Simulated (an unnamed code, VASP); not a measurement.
**One calculation of YN, two programs**

```xyz
2
Lattice="0.0000 2.8867 2.8867 2.8867 0.0000 2.8867 2.8867 2.8867 0.0000" Properties=species:S:1:pos:R:3 pbc="T T T"
Y     0.0000    0.0000    0.0000
N     1.4434    1.4434    1.4434
```

Alike in both runs: task single point; functional PBE; k mesh 6 × 6 × 6; occupations gaussian, width 0.1 eV; no spin polarisation.

|  | VASP | unnamed code |
| --- | --- | --- |
| version | VASP 6.6.1 | unnamed code |
| potentials or method | VASP PAW PBE potentials, release 64 (Y_sv, N), cutoff 600 eV | scalar-relativistic, plane waves, PAW |
| valence electrons in the cell | 16 | 16 |

```tsv
	VASP	unnamed code	unnamed code less VASP
gap on the k mesh at the Fermi level (eV)	1.38	1.38	+0.008
least direct gap on the mesh (eV)	2.05	2.06	+0.003
pressure (GPa)	-17.9	-17.8	+0.11
```

Run times:

- unnamed code: 0.91 s of wall time on 1 thread of an Arm Neoverse V2, started by `dft run input.yaml --threads 1 --pin off --max-ram 2560MiB --backend cpu --events-out ev --progress --plain --runs-dir out`.

Each time is that of a single run on a shared host, so it is rough. A time includes anything else that the run computed. The unnamed code was a development build.
